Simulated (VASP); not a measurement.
# TeO5: relaxation of cell and atoms with PBE

TeO5:

```
CELL_PARAMETERS angstrom
4.68609 0.00000 0.00000
-2.34304 4.05827 0.00000
0.00000 0.00000 4.93676
ATOMIC_POSITIONS crystal
Te 0.00000 0.00000 0.00000
O 0.33333 0.66667 0.68378
O 0.66667 0.33333 0.68378
O 0.66667 0.33333 0.31622
O 0.33333 0.66667 0.31622
O 0.00000 0.00000 0.50000
```

The cell was generated, and may not be a known phase.

```
Program                : VASP 6.6.1
Task                   : relaxation of cell and atoms
Functional             : PBE
Potentials or basis    : VASP PAW PBE potentials, release 64 (Te, O)
Cutoff                 : 600 eV
k mesh                 : 4 × 4 × 3
Occupations            : gaussian, width 0.2 eV
Spin                   : no spin polarisation
Dipole correction      : no
Further INCAR settings : ALGO = Normal; EDIFF = 1e-07; IBRION = 2; EDIFFG = -0.08; NSW = 36; ISIF = 3
```

```
Relaxed volume                        : 13.24 Å³/atom
Relaxed cell                          : a = 4.801 Å, b = 4.801 Å, c = 3.978 Å, α = 90.00°, β = 90.00°, γ = 120.00°
Space group after relaxing (to 0.1 Å) : P6/mmm (No. 191)
Energy gained by relaxing             : 1452.8 meV/atom
Ionic steps                           : 18
Pressure after relaxing               : -0.3 GPa
Largest force after relaxing          : 0.016 eV/Å
Band gap on the k mesh                : zero (bands 18 and 19 overlap by 1.33 eV)
```

Forces in eV/Å, atoms in the order of the input:
```
Te   0.000  0.000  0.000
O    0.000  0.000  0.016
O    0.000  0.000  0.016
O    0.000  0.000 -0.016
O    0.000  0.000 -0.016
O    0.000  0.000  0.000
```

Stress tensor (GPa, compression positive):
```
 0.02  0.00  0.00
 0.00  0.02  0.00
 0.00  0.00 -0.79
```

Step by step:
```
step  energy change (eV)  largest force (eV/Å)  pressure (GPa)  volume (Å³)
   1              0.0000                4.2176          -22.90        93.88
   2              1.7748               42.6758          110.27        64.43
   3             -1.1502                4.3891          -23.60        88.97
   4             -3.3219                5.5770          -22.89        84.84
   5             -8.2438                3.6297           -6.88        74.52
   6             -8.0670                4.1664           21.49        69.45
   7             -8.5695                1.6524            1.34        72.52
   8             -8.5872                0.7832            4.61        71.90
   9             -8.5224                3.3061            9.50        74.72
  10             -8.6309                0.6543            6.27        73.04
  11             -8.6886                0.2464            2.50        75.30
  12             -8.6961                0.0135            0.55        76.66
  13             -8.6962                0.0346            0.72        76.54
  14             -8.7026                0.0994            0.68        77.01
  15             -8.7132                0.2955            0.62        78.42
  16             -8.7142                0.3715            0.62        78.96
  17             -8.7165                0.0908           -0.51        79.55
  18             -8.7167                0.0156           -0.25        79.41
```

Final structure:
```
CELL_PARAMETERS angstrom
4.80091 0.00000 0.00000
-2.40045 4.15771 0.00000
0.00000 0.00000 3.97831
ATOMIC_POSITIONS crystal
Te 0.00000 0.00000 0.00000
O 0.33333 0.66667 0.65840
O 0.66667 0.33333 0.65840
O 0.66667 0.33333 0.34160
O 0.33333 0.66667 0.34160
O 0.00000 0.00000 0.50000
```

Levels at points of the mesh, in eV from the Fermi level:
```csv
k point,band 14,band 15,band 16,band 17,band 18,band 19,band 20,band 21
"(0.00, 0.00, 0.00)",-3.20,-3.20,-0.63,-0.63,0.22,0.22,1.19,1.19
"(0.50, 0.00, 0.00)",-3.48,-3.21,-0.82,-0.40,0.11,0.42,1.04,1.09
```

It took 9.2 min on 1 thread of Intel(R) Xeon(R) Processor (Emerald Rapids), on a shared host, peak memory 0.25 GiB.

Caveat: the k points lie up to 0.53 Å⁻¹ apart in the final cell, too coarse for converged energies and pressures of a metal; the volume moved by over 15 % at a fixed basis, so the end points are rough; spin-orbit coupling is left out, which moves the levels of the heavy elements.
